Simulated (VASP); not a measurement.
**Ta3N: single point with r2SCAN**

Ta3N:

```
CELL_PARAMETERS angstrom
-1.88766 1.88766 4.21658
1.88766 -1.88766 4.21658
1.88766 1.88766 -4.21658
ATOMIC_POSITIONS crystal
Ta 0.50000 0.50000 0.00000
Ta 0.25000 0.75000 0.50000
Ta 0.75000 0.25000 0.50000
N 0.00000 0.00000 0.00000
```

```yaml
Program: VASP 6.6.1
Task: single point
Functional: r2SCAN
Potentials_or_basis: VASP PAW PBE potentials, release 64 (Ta_sv_GW, N)
Cutoff: 770 eV
k_mesh: 6 × 6 × 6
Occupations: gaussian, width 0.1 eV
Spin: no spin polarisation
```

```
Pressure               : 3.6 GPa
Band gap on the k mesh : zero (bands 22 and 23 overlap by 1.38 eV)
```

Stress tensor (GPa, compression positive):
```
2.04 0.00 0.00
0.00 2.04 0.00
0.00 0.00 6.72
```

Levels at points of the mesh, in eV from the Fermi level:
```tsv
k point	band 20	band 21	band 22	band 23	band 24	band 25
(0.00, 0.00, 0.00)	-2.13	-1.26	-0.32	-0.32	1.12	1.12
(0.50, 0.00, 0.00)	-0.20	0.08	0.30	0.61	0.75	0.83
(0.50, 0.50, 0.00)	-0.64	-0.62	-0.52	1.00	1.58	2.48
(0.50, 0.50, 0.50)	-3.08	-3.08	-2.19	0.14	1.63	2.33
```

Run time: 9.8 min on 1 thread of Intel(R) Xeon(R) Platinum 8488C (Sapphire Rapids) (shared host), peak memory 0.42 GiB.

Caveat: the cell stands under pressure; the PAW data sets were made with another functional, which shifts forces and pressure a little; spin-orbit coupling is left out, which moves the levels of the heavy elements.
